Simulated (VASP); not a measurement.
A run of VASP 6.6.1 is set up as follows.

INCAR

```
SYSTEM = Ti3Al5
PREC     = Accurate       ! precision mode
ENCUT    = 520            ! plane-wave cutoff, eV
EDIFF    = 1E-7           ! SCF threshold, eV
ISMEAR   = 0              ! smearing method
SIGMA    = 0.1            ! smearing width, eV
LREAL    = .False.        ! projectors in reciprocal space
LASPH    = .True.         ! aspherical terms in the spheres
NELM     = 80             ! most SCF steps
ALGO     = Fast           ! electronic algorithm
ISIF     = 2              ! what is computed and relaxed
LWAVE    = .False.        ! write WAVECAR
LCHARG   = .False.        ! write CHGCAR
GGA      = PS             ! functional
NBANDS   = 36             ! bands
```

The input KPOINTS:

```
regular mesh
0
Gamma
  10 10 4
  0 0 0
```

Contents of POSCAR:

```
Ti3Al5
1.0
    3.8832951192      0.0000000000      0.0000000000
    0.0000000000      3.8832951192      0.0000000000
    0.0000000000      0.0000000000      8.2968849572
Ti Al
3 5
Direct
    0.0000000000      0.0000000000      0.5000000000
    0.5000000000      0.5000000000      0.0000000000
    0.5000000000      0.5000000000      0.5000000000
    0.0000000000      0.5000000000      0.2523516169
    0.0000000000      0.5000000000      0.7476483831
    0.5000000000      0.0000000000      0.2523516169
    0.5000000000      0.0000000000      0.7476483831
    0.0000000000      0.0000000000      0.0000000000
```

Potentials or basis: VASP PAW PBE potentials, release 64 (Ti_sv, Al).

The run is started by

```console
$ cat potpaw_PBE.64/Ti_sv/POTCAR potpaw_PBE.64/Al/POTCAR > POTCAR
$ mpirun -np 1 vasp_std > vasp.out
```

Question: Predict the pressure.

Answer: 0.0 GPa.

Question: Predict the band gap on the k mesh.

Answer: Zero (an odd number of electrons rules out a gap without spin polarisation).

Caveat: the PAW data sets were made with another functional, which shifts forces and pressure a little.

Cost: the PBEsol single point behind this (8 atoms in its input) took 16 min (wall time) on one MPI rank of Intel Xeon Platinum 8259CL (Skylake/Cascade Lake). The host was shared, so the time is rough.
